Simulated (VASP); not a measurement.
Set up this calculation in VASP 6.6.1, as the native input.

```yaml
Task: single point
Functional: PBEsol
Potentials_or_basis: VASP PAW PBE potentials, release 64 (Ta_pv, Si)
Cutoff: 520 eV
k_mesh: 7 × 7 × 4
Occupations: fermi-dirac, width 0.05 eV
Spin: no spin polarisation
Hubbard_terms: Ta d U = 3.0 eV
Dipole_correction: no
k_mesh_for_the_DOS: 11 × 11 × 6
Occupations_for_the_DOS: tetrahedron
Further_INCAR_settings: ALGO = Normal; EDIFF = 1e-06
```

TaSi2:

```
CELL_PARAMETERS angstrom
4.78000 0.00000 0.00000
-2.39000 4.13960 0.00000
0.00000 0.00000 6.56400
ATOMIC_POSITIONS crystal
Ta 0.00000 0.50000 0.16667
Ta 0.50000 0.50000 0.83333
Ta 0.50000 0.00000 0.50000
Si 0.33330 0.16665 0.16667
Si 0.16665 0.83335 0.83333
Si 0.83335 0.66670 0.50000
Si 0.66670 0.83335 0.16667
Si 0.83335 0.16665 0.83333
Si 0.16665 0.33330 0.50000
```

The input as run:

POSCAR

```
TaSi2
1.0
    4.7800000000      0.0000000000      0.0000000000
   -2.3900000000      4.1396014301      0.0000000000
    0.0000000000      0.0000000000      6.5640000000
Ta Si
3 6
Direct
    0.0000000000      0.5000000000      0.1666666667
    0.5000000000      0.5000000000      0.8333333333
    0.5000000000      0.0000000000      0.5000000000
    0.3333000000      0.1666500000      0.1666666667
    0.1666500000      0.8333500000      0.8333333333
    0.8333500000      0.6667000000      0.5000000000
    0.6667000000      0.8333500000      0.1666666667
    0.8333500000      0.1666500000      0.8333333333
    0.1666500000      0.3333000000      0.5000000000
```

INCAR.step1

```
PREC = Accurate
ENCUT = 520
EDIFF = 1E-6
ISMEAR = -1
SIGMA = 0.05
LREAL = F
LASPH = T
NELM = 150
ALGO = Normal
ISIF = 2
LWAVE = F
LCHARG = T
LMAXMIX = 4
LDAU = T
LDAUTYPE = 2
LDAUL = 2 -1
LDAUU = 3 0
LDAUJ = 0 0
LDAUPRINT = 1
GGA = PS
NBANDS = 38
```

KPOINTS.step1

```
Automatic mesh
0
Gamma
  7 7 4
```

INCAR.step2

```
PREC = Accurate
ENCUT = 520
EDIFF = 1E-6
ISMEAR = -5
SIGMA = 0.05
LREAL = F
LASPH = T
NELM = 150
ALGO = Normal
ISIF = 2
LWAVE = F
LCHARG = F
LMAXMIX = 4
LDAU = T
LDAUTYPE = 2
LDAUL = 2 -1
LDAUU = 3 0
LDAUJ = 0 0
LDAUPRINT = 1
GGA = PS
LORBIT = 10
NEDOS = 1001
ICHARG = 11
```

KPOINTS.step2

```
Automatic mesh
0
Gamma
  11 11 6
```

Potentials or basis: VASP PAW PBE potentials, release 64 (Ta_pv, Si).

Command:

```console
$ cat potpaw_PBE.64/Ta_pv/POTCAR potpaw_PBE.64/Si/POTCAR > POTCAR
$ cp INCAR.step1 INCAR
$ cp KPOINTS.step1 KPOINTS
$ mpirun -np 1 vasp_std > vasp.out
$ cp INCAR.step2 INCAR
$ cp KPOINTS.step2 KPOINTS
$ mpirun -np 1 vasp_std > vasp.out
```

Results of the run:

```json
{
 "Valence electrons inside the program's atomic spheres": "Ta 8.94; Si 1.65"
}
```

Caveat: an odd number of electrons without spin polarisation forces a metal; a magnetic or distorted state may lie lower; U without spin polarisation on a metal has little footing; the U is typed as a test and isn't derived for this compound.

Wall time 4.9 min on 1 thread of Intel(R) Xeon(R) 6975P-C (Granite Rapids), with other jobs on the host, peak memory 0.38 GiB.
